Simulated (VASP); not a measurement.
Set up this calculation in VASP 6.6.1, as the native input.

```
Task                   : relaxation of cell and atoms
Functional             : PBE
Potentials or basis    : VASP PAW PBE potentials, release 64 (Tl_d, F)
Cutoff                 : 600 eV
k mesh                 : 12 × 12 × 12
Occupations            : gaussian, width 0.1 eV
Spin                   : no spin polarisation
Dipole correction      : no
Further INCAR settings : ALGO = Normal; EDIFF = 1e-07; IBRION = 2; EDIFFG = -0.01; NSW = 100; ISIF = 3
```

The structure of Tl3F2 lies in POSCAR:

```
Tl3F2
1.0
    1.8382660891      1.0613234214     10.2950495783
   -1.8382660891      1.0613234214     10.2950495783
    0.0000000000     -2.1226468427     10.2950495783
Tl F
3 2
Direct
    0.0000000000      0.0000000000      0.0000000000
    0.2157955632      0.2157955632      0.2157955632
    0.7842044368      0.7842044368      0.7842044368
    0.3927364304      0.3927364304      0.3927364304
    0.6072635696      0.6072635696      0.6072635696
```

One way to write it, as run:

INCAR

```
SYSTEM = Tl3F2
PREC = Accurate ; ENCUT = 600
EDIFF = 1E-7 ; ISMEAR = 0
SIGMA = 0.1 ; LREAL = .False.
LASPH = .True. ; NELM = 60
ALGO = Normal ; ISIF = 3
LWAVE = .False. ; LCHARG = .False.
GGA = PE ; IBRION = 2
NSW = 100 ; EDIFFG = -0.01
KPAR = 4
```

KPOINTS

```
regular mesh
0
Gamma
  12 12 12
  0 0 0
```

Potentials or basis: VASP PAW PBE potentials, release 64 (Tl_d, F).

Launch:

```bash
$ cat potpaw_PBE.64/Tl_d/POTCAR potpaw_PBE.64/F/POTCAR > POTCAR
$ mpirun -np 4 vasp_std > vasp.out
```

Results of the run:

```
Relaxed volume                        : 24.00 Å³/atom
Relaxed cell                          : a = 10.488 Å, b = 10.488 Å, c = 10.488 Å, α = 20.17°, β = 20.17°, γ = 20.17°
Space group after relaxing (to 0.1 Å) : R-3m (No. 166)
Energy gained by relaxing             : 0.1 meV/atom
Ionic steps                           : 5
Pressure after relaxing               : 0.0 GPa
Largest force after relaxing          : 0.010 eV/Å
Band gap on the k mesh                : zero (an odd number of electrons rules out a gap without spin polarisation)
```

Caveat: spin-orbit coupling is left out, which moves the levels of the heavy elements.

It took 72 min on 4 MPI ranks on Intel(R) Xeon(R) 6975P-C (Granite Rapids), with other jobs on the host, peak memory 1.7 GiB a rank.
